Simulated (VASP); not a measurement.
# Gd (Fd-3m) in VASP: single point with PBE

Aim: the single point of Gd with PBE.

Everything below comes from runs of VASP 6.6.1. Logs are shortened: lines on timing, memory, paths and dates and some standing lists are left out, and cuts for length are marked.

## Step 1: The cell of the first run

Symmetry: Fd-3m, No. 227, cubic system. Conventional cell: a = 5.562 Å, b = 5.562 Å, c = 5.562 Å, α = 90.00°, β = 90.00°, γ = 90.00°. Gd (site symmetry -43m) has 4 Gd at 2.41 Å within 3.2 Å.

This isn't the form of Gd at room conditions, which is hcp.

## Step 2: Single point, PBE

INCAR reads:

```
PREC = Accurate ; ENCUT = 520
EDIFF = 1E-7 ; ISMEAR = -1
SIGMA = 0.13605693000000002 ; LREAL = F
LASPH = T ; NELM = 80
ALGO = Normal ; ISIF = 2
LWAVE = F ; LCHARG = F
GGA = PE ; NBANDS = 25
```

KPOINTS reads:

```
regular mesh
0
Gamma
  8 8 8
```

POSCAR reads:

```
Gd
1.0
    0.0000000000      2.7809075242      2.7809075242
    2.7809075242      0.0000000000      2.7809075242
    2.7809075242      2.7809075242      0.0000000000
Gd
2
Direct
    0.0000000000      0.0000000000      0.0000000000
    0.2500000000      0.2500000000      0.2500000000
```

Potentials or basis: VASP PAW PBE potentials, release 64 (Gd).

Command:

```sh
$ cat potpaw_PBE.64/Gd/POTCAR > POTCAR
$ mpirun -np 1 vasp_std > vasp.out
```

OUTCAR:

```text
PREC = Accurate
   ENCUT = 520
   EDIFF = 1E-7
   ISMEAR = -1
   LREAL = F
   LASPH = T
   NELM = 80
   ISIF = 2
   GGA = PE

 ion  position               nearest neighbor table
   1  0.000  0.000  0.000-   2 2.41   2 2.41   2 2.41   2 2.41
   2  0.250  0.250  0.250-   1 2.41   1 2.41   1 2.41   1 2.41

  LATTYP: Found a face centered cubic cell.
 ALAT       =     5.5618150484

  Lattice vectors:

 A1 = (   0.0000000000,   2.7809075242,   2.7809075242)
 A2 = (   2.7809075242,   0.0000000000,   2.7809075242)
 A3 = (   2.7809075242,   2.7809075242,   0.0000000000)

Analysis of symmetry for initial positions (statically):
=====================================================================
 Subroutine PRICEL returns:
 Original cell was already a primitive cell.

 Routine SETGRP: Setting up the symmetry group for a
 face centered cubic supercell.

 Subroutine GETGRP returns: Found 48 space group operations
 (whereof 24 operations were pure point group operations)
 out of a pool of 48 trial point group operations.

The static configuration has the point symmetry T_d .
 The point group associated with its full space group is O_h .

Analysis of symmetry for dynamics (positions and initial velocities):
=====================================================================
 Subroutine PRICEL returns:
 Original cell was already a primitive cell.

 Routine SETGRP: Setting up the symmetry group for a
 face centered cubic supercell.

 Subroutine GETGRP returns: Found 48 space group operations
 (whereof 24 operations were pure point group operations)
 out of a pool of 48 trial point group operations.

The dynamic configuration has the point symmetry T_d .
 The point group associated with its full space group is O_h .

 Subroutine INISYM returns: Found 48 space group operations
 (whereof 24 operations are pure point group operations),
 and found     1 'primitive' translations

----------------------------------------------------------------------------------------

                                     Primitive cell

  volume of cell :      43.0120

  direct lattice vectors                    reciprocal lattice vectors
     0.000000000  2.780907524  2.780907524    -0.179797421  0.179797421  0.179797421
     2.780907524  0.000000000  2.780907524     0.179797421 -0.179797421  0.179797421
     2.780907524  2.780907524  0.000000000     0.179797421  0.179797421 -0.179797421
[... 74 lines left out ...]
 SYSTEM =  unknown system
   PREC   = accura    normal or accurate (medium, high low for compatibility)
   ISTART =      0    job   : 0-new  1-cont  2-samecut
   ICHARG =      2    charge: 1-file 2-atom 10-const
   ISPIN  =      1    spin polarized calculation?
   LNONCOLLINEAR =      F non collinear calculations
   LSORBIT =      F    spin-orbit coupling
   LASPH  =      T    aspherical Exc in radial PAW
   ENCUT  =  520.0 eV  38.22 Ry    6.18 a.u.   7.31  7.31  7.31*2*pi/ulx,y,z
   NELM   =     80;   NELMIN=  2; NELMDL= -5     # of ELM steps
   EDIFF  = 0.1E-06   stopping-criterion for ELM
   LREAL  =      F    real-space projection
   EDIFFG = 0.1E-05   stopping-criterion for IOM
   NSW    =      0    number of steps for IOM
   IBRION =     -1    ionic relax: 0-MD 1-quasi-New 2-CG
   NFREE  =      0    steps in history (QN), initial steepest desc. (CG)
   ISIF   =      2    stress and relaxation
   ISYM   =      2    0-nonsym 1-usesym 2-fastsym
   POTIM  = 0.5000    time-step for ionic-motion
   TEBEG  =    0.0;   TEEND  =   0.0 temperature during run
   PSTRESS=    0.0 pullay stress
   NELECT =      36.0000    total number of electrons
   NUPDOWN=      -1.0000    fix difference up-down
   EMIN   =  10.00;   EMAX   =-10.00  energy-range for DOS
   EFERMI =   0.00;   METHOD = LEGACY
   ISMEAR =    -1;   SIGMA  =   0.14  broadening in eV -4-tet -1-fermi 0-gaus
   EFERMI_NEDOS =   21; number of points for ismear=-14 and -15
   IALGO  =     38    algorithm
   IMIX   =      4    mixing-type and parameters
     AMIX     =   0.40;   BMIX     =  1.00
     AMIX_MAG =   1.60;   BMIX_MAG =  1.00
  volume/ion in A,a.u.               =      21.51       145.13
  Fermi-wavevector in a.u.,A,eV,Ry     =   1.542810  2.915488 32.385441  2.380263
  Thomas-Fermi vector in A             =   2.648562
   LORBIT       =      0    0 simple, 1 ext, 2 COOP (PROOUT), +10 PAW based schemes
   GGA     = PE    functional components
[... 5 lines left out ...]
 non-spin polarized calculation
  energy-cutoff  :      520.00
  volume of cell :       43.01
 maximum number of plane-waves:      1174
 NGX is ok and might be reduce to    30
   NGX = 15   NGY = 15   NGZ = 15

 number of electron      36.0000011 magnetization

 Free energy of the ion-electron system (eV)
  ---------------------------------------------------
  ext. energy  EPLUGINS =         0.00000000
  ---------------------------------------------------
  free energy    TOTEN  =        -9.25274025 eV

  energy without entropy =       -8.23698454  energy(sigma->0) =       -8.74486240

 E-fermi :   3.9664     XC(G=0): -11.7967

 val. band max:        3.9587458892   @ k =   0.3750   0.0000   0.0000
 cond. band min:       3.9678385107   @ k =  -0.3750   0.2500   0.1250
 fundamental gap:      0.0090926215
 Fermi energy:         3.9663766912

 k-point     1 :       0.0000    0.0000    0.0000
  band No.  band energies     occupation
      1     -39.4260      2.00000
      2     -36.4391      2.00000
      3     -17.9637      2.00000
      4     -17.9637      2.00000
      5     -17.9637      2.00000
      6     -14.6553      2.00000
[... 661 lines left out ...]
     24       4.4784      0.04537
     25       5.6494      0.00001

 [... further k-points ...]

------------------------ aborting loop because EDIFF is reached ----------------------------------------

  FORCE on cell =-STRESS in cart. coord.  units (eV):
  Direction    XX          YY          ZZ          XY          YZ          ZX
  --------------------------------------------------------------------------------------
  -------------------------------------------------------------------------------------
  Total        0.4322649      0.4322649      0.4322649     -0.0000000     -0.0000000     -0.0000000
  in kB       16.1016712     16.1016712     16.1016712     -0.0000000     -0.0000000     -0.0000000
  external PRESSURE =      16.1016712 kB  Pullay stress =       0.0000000 kB

 VOLUME and BASIS-vectors are now :
 -----------------------------------------------------------------------------
  energy-cutoff  :      520.00
  volume of cell :       43.01
      direct lattice vectors                 reciprocal lattice vectors
     0.000000000  2.780907524  2.780907524    -0.179797421  0.179797421  0.179797421
     2.780907524  0.000000000  2.780907524     0.179797421 -0.179797421  0.179797421
     2.780907524  2.780907524  0.000000000     0.179797421  0.179797421 -0.179797421

 POSITION                                       TOTAL-FORCE (eV/Angst)
 -----------------------------------------------------------------------------------
      0.00000      0.00000      0.00000        -0.000000      0.000000      0.000000
      1.39045      1.39045      1.39045         0.000000     -0.000000     -0.000000
 -----------------------------------------------------------------------------------
    total drift:                                0.000000     -0.000000      0.000000

  FREE ENERGIE OF THE ION-ELECTRON SYSTEM (eV)
  ---------------------------------------------------
  free  energy   TOTEN  =        -9.2527402473 eV

  energy  without entropy=       -8.2369845440  energy(sigma->0) =       -8.74486240
```

It took 2.5 min on 1 thread of Intel Xeon 8259CL, shared host; peak memory 0.19 GiB.

What came out:

```yaml
Free_energy: -9.2527 eV
Pressure: 1.6 GPa
Band_gap_on_the_k_mesh: zero (bands 18 and 19 overlap by 0.17 eV)
```

Levels at points of the mesh, in eV from the Fermi level:
```csv
k point,band 16,band 17,band 18,band 19,band 20,band 21
"(0.00, 0.00, 0.00)",-0.46,-0.08,-0.08,0.30,0.30,0.30
"(0.50, 0.00, 0.00)",-0.27,0.12,0.12,0.22,0.22,0.40
"(0.50, 0.50, 0.00)",-0.48,-0.22,-0.22,0.11,0.11,0.37
```

Caveat: spin-orbit coupling is left out, which moves the levels of the heavy elements; the run has no spin polarisation; semilocal functionals describe open f shells poorly, which spoils levels, moments and volumes. Spin polarisation is off, so any magnetic state and its effect on volume and gap are missing.
